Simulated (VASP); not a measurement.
# InP (F-43m) in VASP: notebook

InP is run at these levels: LDA; tasks: single point.

Everything below comes from runs of VASP 6.6.1. Logs are shortened: lines on timing, memory, paths and dates and some standing lists are left out, and cuts for length are marked.

## Step 1: The cell of the first run

It takes space group F-43m (No. 216, cubic). Conventional cell: a = 5.827 Å, b = 5.827 Å, c = 5.827 Å, α = 90.00°, β = 90.00°, γ = 90.00°. In (site symmetry -43m) has 4 P at 2.52 Å within 3.3 Å. P (site symmetry -43m) has 4 In at 2.52 Å within 3.3 Å.

## Step 2: Single point, LDA

Input file INCAR:

```
SYSTEM = InP
PREC = Accurate
ENCUT = 500
EDIFF = 1E-6
ISMEAR = 0
SIGMA = 0.02
LREAL = .FALSE.
LASPH = .TRUE.
NELM = 120
ALGO = Normal
ISIF = 2
LWAVE = .FALSE.
LCHARG = .TRUE.
LELF = .TRUE.
LVHAR = .TRUE.
NBANDS = 16
GGA_COMPAT = .FALSE.
```

Input file KPOINTS:

```
Automatic mesh
0
G
  10 10 10
  0 0 0
```

Input file POSCAR:

```
InP
1.0
    0.0000000000      2.9134982537      2.9134982537
    2.9134982537      0.0000000000      2.9134982537
    2.9134982537      2.9134982537      0.0000000000
In P
1 1
Direct
    0.0000000000      0.0000000000      0.0000000000
    0.2500000000      0.2500000000      0.2500000000
```

Potentials or basis: VASP PAW LDA potentials, release 64 (In_d, P).

Started as:

```console
> cat potpaw_LDA.64/In_d/POTCAR potpaw_LDA.64/P/POTCAR > POTCAR
> mpirun -np 1 vasp_std > vasp.out
```

OUTCAR:

```text
SYSTEM = InP
   PREC = Accurate
   ENCUT = 500
   EDIFF = 1E-6
   ISMEAR = 0
   LREAL = .FALSE.
   LASPH = .TRUE.
   NELM = 120
   ISIF = 2

 ion  position               nearest neighbor table
   1  0.000  0.000  0.000-   2 2.52   2 2.52   2 2.52   2 2.52
   2  0.250  0.250  0.250-   1 2.52   1 2.52   1 2.52   1 2.52

  LATTYP: Found a face centered cubic cell.
 ALAT       =     5.8269965074

  Lattice vectors:

 A1 = (   0.0000000000,   2.9134982537,   2.9134982537)
 A2 = (   2.9134982537,   0.0000000000,   2.9134982537)
 A3 = (   2.9134982537,   2.9134982537,   0.0000000000)

Analysis of symmetry for initial positions (statically):
=====================================================================
 Subroutine PRICEL returns:
 Original cell was already a primitive cell.

 Routine SETGRP: Setting up the symmetry group for a
 face centered cubic supercell.

 Subroutine GETGRP returns: Found 24 space group operations
 (whereof 24 operations were pure point group operations)
 out of a pool of 48 trial point group operations.

The static configuration has the point symmetry T_d .

Analysis of symmetry for dynamics (positions and initial velocities):
=====================================================================
 Subroutine PRICEL returns:
 Original cell was already a primitive cell.

 Routine SETGRP: Setting up the symmetry group for a
 face centered cubic supercell.

 Subroutine GETGRP returns: Found 24 space group operations
 (whereof 24 operations were pure point group operations)
 out of a pool of 48 trial point group operations.

The dynamic configuration has the point symmetry T_d .

 Subroutine INISYM returns: Found 24 space group operations
 (whereof 24 operations are pure point group operations),
 and found     1 'primitive' translations

----------------------------------------------------------------------------------------

                                     Primitive cell

  volume of cell :      49.4623

  direct lattice vectors                    reciprocal lattice vectors
     0.000000000  2.913498254  2.913498254    -0.171614999  0.171614999  0.171614999
     2.913498254  0.000000000  2.913498254     0.171614999 -0.171614999  0.171614999
     2.913498254  2.913498254  0.000000000     0.171614999  0.171614999 -0.171614999

  length of vectors
     4.120308744  4.120308744  4.120308744     0.297245898  0.297245898  0.297245898

  position of ions in fractional coordinates (direct lattice)
     0.000000000  0.000000000  0.000000000
     0.250000000  0.250000000  0.250000000

  ion indices of the primitive-cell ions
   primitive index   ion index
                 1           1
                 2           2

----------------------------------------------------------------------------------------

 KPOINTS: Automatic mesh

Automatic generation of k-mesh.
 Grid dimensions read from file:
 generate k-points for:   10   10   10

 Generating k-lattice:

  Cartesian coordinates                     Fractional coordinates (reciprocal lattice)
    -0.017161500  0.017161500  0.017161500     0.100000000  0.000000000  0.000000000
     0.017161500 -0.017161500  0.017161500     0.000000000  0.100000000  0.000000000
     0.017161500  0.017161500 -0.017161500     0.000000000  0.000000000  0.100000000

  Length of vectors
     0.029724590  0.029724590  0.029724590

  Shift w.r.t. Gamma in fractional coordinates (k-lattice)
     0.000000000  0.000000000  0.000000000

 Subroutine IBZKPT returns following result:
 ===========================================

 Found     47 irreducible k-points:

 Following reciprocal coordinates:
            Coordinates               Weight
  0.000000  0.000000  0.000000      1.000000
  0.100000  0.000000  0.000000      8.000000
  0.200000  0.000000  0.000000      8.000000
  0.300000  0.000000  0.000000      8.000000
  0.400000  0.000000  0.000000      8.000000
  0.500000  0.000000  0.000000      4.000000
[... 16 lines left out ...]
  0.300000  0.300000  0.000000      6.000000
  0.400000  0.300000  0.000000     24.000000
 [... further k-points ...]
   k-points           NKPTS =     47   k-points in BZ     NKDIM =     47   number of bands    NBANDS=     16
   number of dos      NEDOS =    301   number of ions     NIONS =      2
   total plane-waves  NPLWV =  27000
   dimension x,y,z NGX =    30 NGY =   30 NGZ =   30
   dimension x,y,z NGXF=    60 NGYF=   60 NGZF=   60
   ions per type =               1   1
   NGX,Y,Z   is equivalent  to a cutoff of  12.10, 12.10, 12.10 a.u.
   NGXF,Y,Z  is equivalent  to a cutoff of  24.21, 24.21, 24.21 a.u.
 SYSTEM =  InP
   PREC   = accura    normal or accurate (medium, high low for compatibility)
   ISTART =      0    job   : 0-new  1-cont  2-samecut
   ICHARG =      2    charge: 1-file 2-atom 10-const
   ISPIN  =      1    spin polarized calculation?
   LNONCOLLINEAR =      F non collinear calculations
   LSORBIT =      F    spin-orbit coupling
   LASPH  =      T    aspherical Exc in radial PAW
   ENCUT  =  500.0 eV  36.75 Ry    6.06 a.u.   7.51  7.51  7.51*2*pi/ulx,y,z
   NELM   =    120;   NELMIN=  2; NELMDL= -5     # of ELM steps
   EDIFF  = 0.1E-05   stopping-criterion for ELM
   LREAL  =      F    real-space projection
   EDIFFG = 0.1E-04   stopping-criterion for IOM
   NSW    =      0    number of steps for IOM
   IBRION =     -1    ionic relax: 0-MD 1-quasi-New 2-CG
   NFREE  =      0    steps in history (QN), initial steepest desc. (CG)
   ISIF   =      2    stress and relaxation
   ISYM   =      2    0-nonsym 1-usesym 2-fastsym
   POTIM  = 0.5000    time-step for ionic-motion
   TEBEG  =    0.0;   TEEND  =   0.0 temperature during run
   PSTRESS=    0.0 pullay stress
   NELECT =      18.0000    total number of electrons
   NUPDOWN=      -1.0000    fix difference up-down
   EMIN   =  10.00;   EMAX   =-10.00  energy-range for DOS
   EFERMI =   0.00;   METHOD = LEGACY
   ISMEAR =     0;   SIGMA  =   0.02  broadening in eV -4-tet -1-fermi 0-gaus
   EFERMI_NEDOS =   21; number of points for ismear=-14 and -15
   IALGO  =     38    algorithm
   IMIX   =      4    mixing-type and parameters
     AMIX     =   0.40;   BMIX     =  1.00
     AMIX_MAG =   1.60;   BMIX_MAG =  1.00
  volume/ion in A,a.u.               =      24.73       166.89
  Fermi-wavevector in a.u.,A,eV,Ry     =   1.168802  2.208715 18.586890  1.366098
  Thomas-Fermi vector in A             =   2.305284
   LORBIT       =      0    0 simple, 1 ext, 2 COOP (PROOUT), +10 PAW based schemes
   GGA     = CA    functional components
   LHFCALC =     F    Hartree Fock is set to
   AEXX    =    0.0000 exact exchange contribution
   IVDW    =     0    specifies the selected vdW correction
   LEPSILON=     F    determine dielectric tensor
   LRPA    =     F    only Hartree local field effects (RPA)
 non-spin polarized calculation
 Gauss-broadening in eV      SIGMA  =   0.02
  energy-cutoff  :      500.00
  volume of cell :       49.46
 maximum number of plane-waves:      1279
   NGX = 15   NGY = 15   NGZ = 15

 number of electron      18.0000011 magnetization

 Free energy of the ion-electron system (eV)
  ---------------------------------------------------
  ext. energy  EPLUGINS =         0.00000000
  ---------------------------------------------------
  free energy    TOTEN  =        -9.67415668 eV

  energy without entropy =       -9.67415668  energy(sigma->0) =       -9.67415668

 E-fermi :   5.3043     XC(G=0):  -9.6864

 val. band max:        5.2027889462   @ k =   0.0000   0.0000   0.0000
 cond. band min:       5.8084150321   @ k =   0.0000   0.0000   0.0000
 fundamental gap:      0.6056260858
 Fermi energy:         5.3043184370

 k-point     1 :       0.0000    0.0000    0.0000
  band No.  band energies     occupation
      1      -9.0210      2.00000
      2      -9.0210      2.00000
      3      -9.0210      2.00000
      4      -8.8570      2.00000
      5      -8.8570      2.00000
      6      -6.4640      2.00000
[... 8 lines left out ...]
     15      14.6821      0.00000
     16      14.6821      0.00000

 k-point     2 :       0.1000    0.0000    0.0000
  band No.  band energies     occupation
      1      -9.0345      2.00000
      2      -9.0157      2.00000
      3      -9.0157      2.00000
      4      -8.8571      2.00000
      5      -8.8571      2.00000
      6      -6.3450      2.00000
[... 8 lines left out ...]
     15      14.1452      0.00000
     16      14.1546      0.00000

 k-point     3 :       0.2000    0.0000    0.0000
  band No.  band energies     occupation
      1      -9.0682      2.00000
      2      -9.0030      2.00000
      3      -9.0030      2.00000
      4      -8.8560      2.00000
      5      -8.8560      2.00000
      6      -6.0023      2.00000
[... 8 lines left out ...]
     15      13.7036      0.00000
     16      14.3831      0.00000

 k-point     4 :       0.3000    0.0000    0.0000
  band No.  band energies     occupation
      1      -9.1074      2.00000
      2      -8.9898      2.00000
      3      -8.9898      2.00000
      4      -8.8518      2.00000
      5      -8.8518      2.00000
      6      -5.4867      2.00000
[... 8 lines left out ...]
     15      13.9961      0.00000
     16      13.9961      0.00000
[... 324 lines left out ...]
 k-point    22 :      -0.2000    0.2000    0.0000
  band No.  band energies     occupation
      1      -9.1179      2.00000
      2      -8.9809      2.00000
      3      -8.9796      2.00000
      4      -8.8625      2.00000
      5      -8.8484      2.00000
      6      -5.3129      2.00000
[... 8 lines left out ...]
     15      15.4120      0.00000
     16      16.4462      0.00000

 k-point    23 :       0.3000    0.3000    0.0000
  band No.  band energies     occupation
      1      -9.1589      2.00000
      2      -8.9486      2.00000
      3      -8.9486      2.00000
      4      -8.8922      2.00000
      5      -8.8322      2.00000
      6      -5.1635      2.00000
[... 8 lines left out ...]
     15      15.4173      0.00000
     16      18.0395      0.00000

 k-point    24 :       0.4000    0.3000    0.0000
  band No.  band energies     occupation
      1      -9.1794      2.00000
      2      -8.9389      2.00000
      3      -8.9351      2.00000
      4      -8.8962      2.00000
      5      -8.8283      2.00000
      6      -4.7221      2.00000
[... 8 lines left out ...]
     15      15.8383      0.00000
     16      17.9069      0.00000

 [... further k-points ...]

------------------------ aborting loop because EDIFF is reached ----------------------------------------

  FORCE on cell =-STRESS in cart. coord.  units (eV):
  Direction    XX          YY          ZZ          XY          YZ          ZX
  --------------------------------------------------------------------------------------
  -------------------------------------------------------------------------------------
  Total        0.0042251      0.0042251      0.0042251      0.0000000      0.0000000      0.0000000
  in kB        0.1368576      0.1368576      0.1368576      0.0000000      0.0000000      0.0000000
  external PRESSURE =       0.1368576 kB  Pullay stress =       0.0000000 kB

 VOLUME and BASIS-vectors are now :
 -----------------------------------------------------------------------------
  energy-cutoff  :      500.00
  volume of cell :       49.46
      direct lattice vectors                 reciprocal lattice vectors
     0.000000000  2.913498254  2.913498254    -0.171614999  0.171614999  0.171614999
     2.913498254  0.000000000  2.913498254     0.171614999 -0.171614999  0.171614999
     2.913498254  2.913498254  0.000000000     0.171614999  0.171614999 -0.171614999

 POSITION                                       TOTAL-FORCE (eV/Angst)
 -----------------------------------------------------------------------------------
      0.00000      0.00000      0.00000        -0.000000     -0.000000     -0.000000
      1.45675      1.45675      1.45675         0.000000      0.000000      0.000000
 -----------------------------------------------------------------------------------
    total drift:                               -0.000000     -0.000000     -0.000000

  FREE ENERGIE OF THE ION-ELECTRON SYSTEM (eV)
  ---------------------------------------------------
  free  energy   TOTEN  =        -9.6741566798 eV

  energy  without entropy=       -9.6741566798  energy(sigma->0) =       -9.67415668
```

Run time: 21 s. Hardware: 1 thread of Intel Xeon 8481C, shared host; peak memory 0.17 GiB.

Results:

| Property | Result |
| --- | --- |
| Free energy | -9.6742 eV |
| Pressure | 0.0 GPa |
| Band gap on the k mesh | 0.61 eV |

Caveat: semilocal functionals underestimate gaps, and a narrow one can read as zero; spin-orbit coupling is left out, which moves the levels of the heavy elements.

## Step 3: Single point, LDA

Input file INCAR:

```
ALGO = Normal
EDIFF = 1E-6
ENCUT = 500
GGA_COMPAT = F
ISIF = 2
ISMEAR = 0
LASPH = T
LCHARG = F
LREAL = F
LWAVE = F
NBANDS = 16
NELM = 120
PREC = Accurate
SIGMA = 0.02
```

Input file KPOINTS:

```
k-points
0
Gamma
  10 10 10
```

POSCAR is that of step 2.

Potentials or basis: VASP PAW LDA potentials, release 64 (In_d, P).

Started as:

```console
> cat potpaw_LDA.64/In_d/POTCAR potpaw_LDA.64/P/POTCAR > POTCAR
> mpirun -np 1 vasp_std > vasp.out
```

OUTCAR:

```text
EDIFF = 1E-6
   ENCUT = 500
   ISIF = 2
   ISMEAR = 0
   LASPH = T
   LREAL = F
   NELM = 120
   PREC = Accurate

 ion  position               nearest neighbor table
   1  0.000  0.000  0.000-   2 2.52   2 2.52   2 2.52   2 2.52
   2  0.250  0.250  0.250-   1 2.52   1 2.52   1 2.52   1 2.52

  LATTYP: Found a face centered cubic cell.
 ALAT       =     5.8269965074

  Lattice vectors:

 A1 = (   0.0000000000,   2.9134982537,   2.9134982537)
 A2 = (   2.9134982537,   0.0000000000,   2.9134982537)
 A3 = (   2.9134982537,   2.9134982537,   0.0000000000)

Analysis of symmetry for initial positions (statically):
=====================================================================
 Subroutine PRICEL returns:
 Original cell was already a primitive cell.

 Routine SETGRP: Setting up the symmetry group for a
 face centered cubic supercell.

 Subroutine GETGRP returns: Found 24 space group operations
 (whereof 24 operations were pure point group operations)
 out of a pool of 48 trial point group operations.

The static configuration has the point symmetry T_d .
[... 158 lines left out ...]

  energy without entropy =       -9.67415668  energy(sigma->0) =       -9.67415668

 E-fermi :   5.3043     XC(G=0):  -9.6864

 val. band max:        5.2027889462   @ k =   0.0000   0.0000   0.0000
 cond. band min:       5.8084150321   @ k =   0.0000   0.0000   0.0000
 fundamental gap:      0.6056260858
 Fermi energy:         5.3043184370

 k-point     1 :       0.0000    0.0000    0.0000
  band No.  band energies     occupation
      1      -9.0210      2.00000
      2      -9.0210      2.00000
      3      -9.0210      2.00000
      4      -8.8570      2.00000
      5      -8.8570      2.00000
      6      -6.4640      2.00000
[... 433 lines left out ...]
      3      -8.9351      2.00000
      4      -8.8962      2.00000
      5      -8.8283      2.00000
      6      -4.7221      2.00000
[... 8 lines left out ...]
     15      15.8383      0.00000
     16      17.9069      0.00000

 [... further k-points ...]

------------------------ aborting loop because EDIFF is reached ----------------------------------------

  FORCE on cell =-STRESS in cart. coord.  units (eV):
  Direction    XX          YY          ZZ          XY          YZ          ZX
  --------------------------------------------------------------------------------------
  -------------------------------------------------------------------------------------
  Total        0.0042251      0.0042251      0.0042251      0.0000000      0.0000000      0.0000000
  in kB        0.1368576      0.1368576      0.1368576      0.0000000      0.0000000      0.0000000
  external PRESSURE =       0.1368576 kB  Pullay stress =       0.0000000 kB

 VOLUME and BASIS-vectors are now :
 -----------------------------------------------------------------------------
  energy-cutoff  :      500.00
  volume of cell :       49.46
      direct lattice vectors                 reciprocal lattice vectors
     0.000000000  2.913498254  2.913498254    -0.171614999  0.171614999  0.171614999
     2.913498254  0.000000000  2.913498254     0.171614999 -0.171614999  0.171614999
     2.913498254  2.913498254  0.000000000     0.171614999  0.171614999 -0.171614999

 POSITION                                       TOTAL-FORCE (eV/Angst)
 -----------------------------------------------------------------------------------
      0.00000      0.00000      0.00000        -0.000000     -0.000000     -0.000000
      1.45675      1.45675      1.45675         0.000000      0.000000      0.000000
 -----------------------------------------------------------------------------------
    total drift:                               -0.000000     -0.000000     -0.000000

  FREE ENERGIE OF THE ION-ELECTRON SYSTEM (eV)
  ---------------------------------------------------
  free  energy   TOTEN  =        -9.6741566798 eV

  energy  without entropy=       -9.6741566798  energy(sigma->0) =       -9.67415668
```

OSZICAR:

```text
N       E                     dE             d eps       ncg     rms          rms(c)
DAV:   1     0.110287641982E+03    0.11029E+03   -0.83071E+03  1512   0.125E+03
DAV:   2    -0.269965467510E+01   -0.11299E+03   -0.10791E+03  1680   0.294E+02
DAV:   3    -0.991611055702E+01   -0.72165E+01   -0.71876E+01  1992   0.735E+01
DAV:   4    -0.101075272868E+02   -0.19142E+00   -0.19136E+00  1880   0.130E+01
DAV:   5    -0.101175939913E+02   -0.10067E-01   -0.10067E-01  2288   0.255E+00    0.599E+00
DAV:   6    -0.972301495369E+01    0.39458E+00   -0.58508E-01  2408   0.128E+01    0.355E+00
DAV:   7    -0.967957348919E+01    0.43441E-01   -0.14198E-01  2160   0.308E+00    0.119E+00
DAV:   8    -0.967432997656E+01    0.52435E-02   -0.13445E-02  1920   0.133E+00    0.380E-01
DAV:   9    -0.967412858217E+01    0.20139E-03   -0.10141E-03  2064   0.332E-01    0.181E-01
DAV:  10    -0.967415560208E+01   -0.27020E-04   -0.15650E-04  2256   0.180E-01    0.102E-01
DAV:  11    -0.967415900643E+01   -0.34044E-05   -0.35365E-05  2296   0.919E-02    0.623E-02
DAV:  12    -0.967415667070E+01    0.23357E-05   -0.50279E-06  1808   0.158E-02    0.996E-03
DAV:  13    -0.967415667977E+01   -0.90629E-08   -0.49914E-07  1136   0.399E-03
   1 F= -.96741567E+01 E0= -.96741567E+01  d E =-.217521E-15
```

It took 26 s on 1 thread of Intel Xeon 8481C, shared host; peak memory 0.17 GiB.

Results:

- Free energy: -9.6742 eV
- Pressure: 0.0 GPa
- Band gap on the k mesh: 0.61 eV

Caveat: semilocal functionals underestimate gaps, and a narrow one can read as zero; spin-orbit coupling is left out, which moves the levels of the heavy elements.
